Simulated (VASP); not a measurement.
# Hf (Im-3m) in VASP: notebook

The runs below take Hf through single point, with PBEsol.

Everything below comes from runs of VASP 6.6.1. Logs are shortened: lines on timing, memory, paths and dates and some standing lists are left out, and cuts for length are marked.

### 1 The cell of the first run

The structure is cubic, space group Im-3m (No. 229). The conventional cell has a = 3.176 Å, b = 3.176 Å, c = 3.176 Å, α = 90.00°, β = 90.00°, γ = 90.00°. Hf (site symmetry m-3m) has 14 Hf at 2.75 to 3.18 Å within 3.6 Å.

This isn't the form of Hf at room conditions, which is hcp.

### 2 Single point, PBEsol

INCAR

```
PREC     = Accurate       # precision mode
ENCUT    = 500            # plane-wave cutoff, eV
EDIFF    = 1E-6           # SCF threshold, eV
ISMEAR   = 0              # smearing method
SIGMA    = 0.1            # smearing width, eV
LREAL    = F              # projectors in reciprocal space
LASPH    = T              # aspherical terms in the spheres
NELM     = 120            # most SCF steps
ALGO     = Normal         # electronic algorithm
ISIF     = 2              # what is computed and relaxed
LWAVE    = F              # write WAVECAR
LCHARG   = T              # write CHGCAR
GGA      = PS             # functional
LELF     = T              # ELF
LVHAR    = T            
NBANDS   = 11             # bands
GGA_COMPAT= F
```

KPOINTS

```
Automatic mesh
0
Gamma
  8 8 8
```

POSCAR

```
Hf
1.0
   -1.5880525858      1.5880525858      1.5880525858
    1.5880525858     -1.5880525858      1.5880525858
    1.5880525858      1.5880525858     -1.5880525858
Hf
1
Direct
    0.0000000000      0.0000000000      0.0000000000
```

Potentials or basis: VASP PAW PBE potentials, release 64 (Hf_pv).

Run with:

```console
$ cat potpaw_PBE.64/Hf_pv/POTCAR > POTCAR
$ mpirun -np 1 vasp_std > vasp.out
```

OUTCAR:

```text
PREC = Accurate
   ENCUT = 500
   EDIFF = 1E-6
   ISMEAR = 0
   LREAL = F
   LASPH = T
   NELM = 120
   ISIF = 2
   GGA = PS

 ion  position               nearest neighbor table
   1  0.000  0.000  0.000-

  LATTYP: Found a body centered cubic cell.
 ALAT       =     3.1761051716

  Lattice vectors:

 A1 = (  -1.5880525858,   1.5880525858,   1.5880525858)
 A2 = (   1.5880525858,  -1.5880525858,   1.5880525858)
 A3 = (   1.5880525858,   1.5880525858,  -1.5880525858)

Analysis of symmetry for initial positions (statically):
=====================================================================
 Subroutine PRICEL returns:
 Original cell was already a primitive cell.

 Routine SETGRP: Setting up the symmetry group for a
 body centered cubic supercell.

 Subroutine GETGRP returns: Found 48 space group operations
 (whereof 48 operations were pure point group operations)
 out of a pool of 48 trial point group operations.

The static configuration has the point symmetry O_h .

Analysis of symmetry for dynamics (positions and initial velocities):
=====================================================================
 Subroutine PRICEL returns:
 Original cell was already a primitive cell.

 Routine SETGRP: Setting up the symmetry group for a
 body centered cubic supercell.

 Subroutine GETGRP returns: Found 48 space group operations
 (whereof 48 operations were pure point group operations)
 out of a pool of 48 trial point group operations.

The dynamic configuration has the point symmetry O_h .

 Subroutine INISYM returns: Found 48 space group operations
 (whereof 48 operations are pure point group operations),
 and found     1 'primitive' translations

----------------------------------------------------------------------------------------

                                     Primitive cell

  volume of cell :      16.0197

  direct lattice vectors                    reciprocal lattice vectors
    -1.588052586  1.588052586  1.588052586     0.000000000  0.314851035  0.314851035
     1.588052586 -1.588052586  1.588052586     0.314851035  0.000000000  0.314851035
     1.588052586  1.588052586 -1.588052586     0.314851035  0.314851035  0.000000000

  length of vectors
     2.750587764  2.750587764  2.750587764     0.445266604  0.445266604  0.445266604

  position of ions in fractional coordinates (direct lattice)
     0.000000000  0.000000000  0.000000000

  ion indices of the primitive-cell ions
   primitive index   ion index
                 1           1

----------------------------------------------------------------------------------------

 KPOINTS: Automatic mesh

Automatic generation of k-mesh.
 Grid dimensions read from file:
 generate k-points for:    8    8    8

 Generating k-lattice:

  Cartesian coordinates                     Fractional coordinates (reciprocal lattice)
     0.000000000  0.039356379  0.039356379     0.125000000  0.000000000  0.000000000
     0.039356379  0.000000000  0.039356379     0.000000000  0.125000000  0.000000000
     0.039356379  0.039356379  0.000000000     0.000000000  0.000000000  0.125000000

  Length of vectors
     0.055658325  0.055658325  0.055658325

  Shift w.r.t. Gamma in fractional coordinates (k-lattice)
     0.000000000  0.000000000  0.000000000

 Subroutine IBZKPT returns following result:
 ===========================================

 Found     29 irreducible k-points:

 Following reciprocal coordinates:
            Coordinates               Weight
  0.000000  0.000000  0.000000      1.000000
  0.125000  0.000000  0.000000     12.000000
  0.250000  0.000000  0.000000     12.000000
  0.375000  0.000000  0.000000     12.000000
  0.500000  0.000000  0.000000      6.000000
  0.125000  0.125000  0.000000     24.000000
[... 16 lines left out ...]
 -0.250000  0.250000  0.250000      6.000000
 -0.375000  0.375000  0.250000     24.000000
 [... further k-points ...]
   k-points           NKPTS =     29   k-points in BZ     NKDIM =     29   number of bands    NBANDS=     11
   number of dos      NEDOS =    301   number of ions     NIONS =      1
   total plane-waves  NPLWV =   8000
   dimension x,y,z NGX =    20 NGY =   20 NGZ =   20
   dimension x,y,z NGXF=    40 NGYF=   40 NGZF=   40
   ions per type =               1
   NGX,Y,Z   is equivalent  to a cutoff of  12.09, 12.09, 12.09 a.u.
   NGXF,Y,Z  is equivalent  to a cutoff of  24.18, 24.18, 24.18 a.u.
 SYSTEM =  unknown system
   PREC   = accura    normal or accurate (medium, high low for compatibility)
   ISTART =      0    job   : 0-new  1-cont  2-samecut
   ICHARG =      2    charge: 1-file 2-atom 10-const
   ISPIN  =      1    spin polarized calculation?
   LNONCOLLINEAR =      F non collinear calculations
   LSORBIT =      F    spin-orbit coupling
   LASPH  =      T    aspherical Exc in radial PAW
   ENCUT  =  500.0 eV  36.75 Ry    6.06 a.u.   5.01  5.01  5.01*2*pi/ulx,y,z
   NELM   =    120;   NELMIN=  2; NELMDL= -5     # of ELM steps
   EDIFF  = 0.1E-05   stopping-criterion for ELM
   LREAL  =      F    real-space projection
   EDIFFG = 0.1E-04   stopping-criterion for IOM
   NSW    =      0    number of steps for IOM
   IBRION =     -1    ionic relax: 0-MD 1-quasi-New 2-CG
   NFREE  =      0    steps in history (QN), initial steepest desc. (CG)
   ISIF   =      2    stress and relaxation
   ISYM   =      2    0-nonsym 1-usesym 2-fastsym
   POTIM  = 0.5000    time-step for ionic-motion
   TEBEG  =    0.0;   TEEND  =   0.0 temperature during run
   PSTRESS=    0.0 pullay stress
   NELECT =      10.0000    total number of electrons
   NUPDOWN=      -1.0000    fix difference up-down
   EMIN   =  10.00;   EMAX   =-10.00  energy-range for DOS
   EFERMI =   0.00;   METHOD = LEGACY
   ISMEAR =     0;   SIGMA  =   0.10  broadening in eV -4-tet -1-fermi 0-gaus
   EFERMI_NEDOS =   21; number of points for ismear=-14 and -15
   IALGO  =     38    algorithm
   IMIX   =      4    mixing-type and parameters
     AMIX     =   0.40;   BMIX     =  1.00
     AMIX_MAG =   1.60;   BMIX_MAG =  1.00
  volume/ion in A,a.u.               =      16.02       108.11
  Fermi-wavevector in a.u.,A,eV,Ry     =   1.399125  2.643964 26.634108  1.957552
  Thomas-Fermi vector in A             =   2.522216
   LORBIT       =      0    0 simple, 1 ext, 2 COOP (PROOUT), +10 PAW based schemes
   GGA     = PS    functional components
   LHFCALC =     F    Hartree Fock is set to
   AEXX    =    0.0000 exact exchange contribution
   IVDW    =     0    specifies the selected vdW correction
   LEPSILON=     F    determine dielectric tensor
   LRPA    =     F    only Hartree local field effects (RPA)
 non-spin polarized calculation
 Gauss-broadening in eV      SIGMA  =   0.10
  energy-cutoff  :      500.00
  volume of cell :       16.02
 maximum number of plane-waves:       420
   NGX =  9   NGY =  9   NGZ =  9

 number of electron      10.0000000 magnetization

 number of electron       9.9999998 magnetization

 Free energy of the ion-electron system (eV)
  ---------------------------------------------------
  ext. energy  EPLUGINS =         0.00000000
  ---------------------------------------------------
  free energy    TOTEN  =        -9.67561391 eV

  energy without entropy =       -9.66585795  energy(sigma->0) =       -9.67073593

 E-fermi :   7.0107     XC(G=0): -13.0135

 val. band max:        6.8849528125   @ k =   0.2500   0.1250   0.1250
 cond. band min:       7.0237509248   @ k =   0.2500   0.2500   0.1250
 fundamental gap:      0.1387981123
 Fermi energy:         7.0106888094

 k-point     1 :       0.0000    0.0000    0.0000
  band No.  band energies     occupation
      1     -21.5506      2.00000
      2     -21.5506      2.00000
      3     -21.5506      2.00000
      4      -1.0247      2.00000
      5       8.5811      0.00000
      6       8.5811      0.00000
      7       8.5811      0.00000
      8      12.4480      0.00000
      9      12.4480      0.00000
     10      21.9323      0.00000
     11      21.9323      0.00000

 k-point     2 :       0.1250    0.0000    0.0000
  band No.  band energies     occupation
      1     -21.9415      2.00000
      2     -21.6612      2.00000
      3     -21.5555      2.00000
      4      -0.1681      2.00000
      5       7.9914      0.00000
      6       8.2825      0.00000
      7       9.4476      0.00000
      8      11.6743      0.00000
      9      12.4247      0.00000
     10      21.2748      0.00000
     11      22.7644      0.00000

 k-point     3 :       0.2500    0.0000    0.0000
  band No.  band energies     occupation
      1     -22.8042      2.00000
      2     -21.9192      2.00000
      3     -21.5678      2.00000
      4       1.6521      2.00000
      5       6.8413      1.98338
      6       7.4478      0.00000
      7      11.8157      0.00000
      8      11.9067      0.00000
      9      12.6363      0.00000
     10      21.2696      0.00000
     11      23.1340      0.00000

 k-point     4 :       0.3750    0.0000    0.0000
  band No.  band energies     occupation
      1     -23.5782      2.00000
      2     -22.1656      2.00000
      3     -21.5805      2.00000
      4       2.4041      2.00000
      5       5.9248      2.00000
      6       8.4411      0.00000
      7      12.6144      0.00000
      8      13.3486      0.00000
      9      15.4602      0.00000
     10      20.6027      0.00000
     11      21.2467      0.00000
[... 239 lines left out ...]
 k-point    22 :       0.2500    0.2500    0.2500
  band No.  band energies     occupation
      1     -22.7693      2.00000
      2     -22.7693      2.00000
      3     -22.7693      2.00000
      4       6.4031      2.00000
      5       6.4031      2.00000
      6       6.4031      2.00000
      7      14.2394      0.00000
      8      14.2394      0.00000
      9      16.2675      0.00000
     10      21.3038      0.00000
     11      22.5047      0.00000

 k-point    23 :      -0.2500    0.2500    0.2500
  band No.  band energies     occupation
      1     -22.8648      2.00000
      2     -22.3246      2.00000
      3     -22.3246      2.00000
      4       3.8612      2.00000
      5       5.8979      2.00000
      6       9.1824      0.00000
      7       9.1824      0.00000
      8      11.6238      0.00000
      9      14.0427      0.00000
     10      21.2679      0.00000
     11      22.9003      0.00000

 k-point    24 :      -0.3750    0.3750    0.2500
  band No.  band energies     occupation
      1     -23.2899      2.00000
      2     -22.5940      2.00000
      3     -22.4091      2.00000
      4       4.2553      2.00000
      5       4.9655      2.00000
      6       9.1756      0.00000
      7       9.9619      0.00000
      8      14.5155      0.00000
      9      14.5449      0.00000
     10      21.2669      0.00000
     11      23.9236      0.00000

 [... further k-points ...]

------------------------ aborting loop because EDIFF is reached ----------------------------------------

  FORCE on cell =-STRESS in cart. coord.  units (eV):
  Direction    XX          YY          ZZ          XY          YZ          ZX
  --------------------------------------------------------------------------------------
  -------------------------------------------------------------------------------------
  Total        4.9373843      4.9373843      4.9373843      0.0000000     -0.0000000      0.0000000
  in kB      493.8020432    493.8020432    493.8020432      0.0000000     -0.0000000      0.0000000
  external PRESSURE =     493.8020432 kB  Pullay stress =       0.0000000 kB

 VOLUME and BASIS-vectors are now :
 -----------------------------------------------------------------------------
  energy-cutoff  :      500.00
  volume of cell :       16.02
      direct lattice vectors                 reciprocal lattice vectors
    -1.588052586  1.588052586  1.588052586     0.000000000  0.314851035  0.314851035
     1.588052586 -1.588052586  1.588052586     0.314851035  0.000000000  0.314851035
     1.588052586  1.588052586 -1.588052586     0.314851035  0.314851035  0.000000000

 POSITION                                       TOTAL-FORCE (eV/Angst)
 -----------------------------------------------------------------------------------
      0.00000      0.00000      0.00000        -0.000000     -0.000000     -0.000000
 -----------------------------------------------------------------------------------
    total drift:                                0.000000      0.000000      0.000000

  FREE ENERGIE OF THE ION-ELECTRON SYSTEM (eV)
  ---------------------------------------------------
  free  energy   TOTEN  =        -9.6756139144 eV

  energy  without entropy=       -9.6658579520  energy(sigma->0) =       -9.67073593
```

Wall time 3.8 s (1 thread of Intel Xeon 8259CL, shared host); peak memory 0.13 GiB.

What came out:

- Free energy: -9.6756 eV
- Pressure: 49.4 GPa
- Band gap on the k mesh: zero (bands 5 and 6 overlap by 2.86 eV)

Levels at points of the mesh, in eV from the Fermi level:
```csv
k point,band 3,band 4,band 5,band 6,band 7,band 8
"(0.00, 0.00, 0.00)",-28.56,-8.04,1.57,1.57,1.57,5.44
"(0.50, 0.00, 0.00)",-28.60,-4.71,-1.42,2.98,5.57,6.94
"(0.50, 0.50, 0.50)",-30.12,-4.49,-4.49,9.55,9.55,9.55
```

Caveat: the cell stands under pressure; the PAW data sets were made with another functional, which shifts forces and pressure a little; spin-orbit coupling is left out, which moves the levels of the heavy elements.

### 3 Single point, PBEsol

This run uses another cell than the first one, of 13.64 Å³/atom.

INCAR

```
SYSTEM = Hf
ALGO     = Normal         ! electronic algorithm
EDIFF    = 1E-6           ! SCF threshold, eV
ENCUT    = 500            ! plane-wave cutoff, eV
GGA      = PS             ! functional
GGA_COMPAT= .FALSE.      
ISIF     = 2              ! what is computed and relaxed
ISMEAR   = 0              ! smearing method
LASPH    = .TRUE.         ! aspherical terms in the spheres
LCHARG   = .FALSE.        ! write CHGCAR
LREAL    = .FALSE.        ! projectors in reciprocal space
LWAVE    = .FALSE.        ! write WAVECAR
NBANDS   = 11             ! bands
NELM     = 120            ! most SCF steps
PREC     = Accurate       ! precision mode
SIGMA    = 0.1            ! smearing width, eV
```

KPOINTS

```
k-points
0
G
  18 18 18
  0 0 0
```

POSCAR

```
Hf
1.0
   -1.5052465886      1.5052465886      1.5052465886
    1.5052465886     -1.5052465886      1.5052465886
    1.5052465886      1.5052465886     -1.5052465886
Hf
1
Direct
    0.0000000000      0.0000000000      0.0000000000
```

Potentials or basis: VASP PAW PBE potentials, release 64 (Hf_pv).

Run with:

```console
$ cat potpaw_PBE.64/Hf_pv/POTCAR > POTCAR
$ mpirun -np 1 vasp_std > vasp.out
```

Run time: 12 s. Hardware: 1 thread of Intel Xeon 8259CL, shared host; peak memory 0.15 GiB.

It converged, with:

```
Free energy            : -8.6655 eV
Pressure               : 99.3 GPa
Band gap on the k mesh : zero (bands 5 and 6 overlap by 2.96 eV)
```

Levels at points of the mesh, in eV from the Fermi level:
```
           k point  band 3  band 4  band 5  band 6  band 7  band 8
(0.00, 0.00, 0.00)  -27.85   -8.10    1.63    1.63    1.63    6.11
(0.50, 0.00, 0.00)  -27.92   -5.36   -1.93    4.71    6.51    8.06
(0.50, 0.50, 0.50)  -30.21   -5.58   -5.58   11.27   11.27   11.27
```

Caveat: the cell stands under pressure; the PAW data sets were made with another functional, which shifts forces and pressure a little; spin-orbit coupling is left out, which moves the levels of the heavy elements.

(Part 1 of 2 ends here.)

The gap in the log of VASP goes by the Fermi energy; the results here count the filled bands.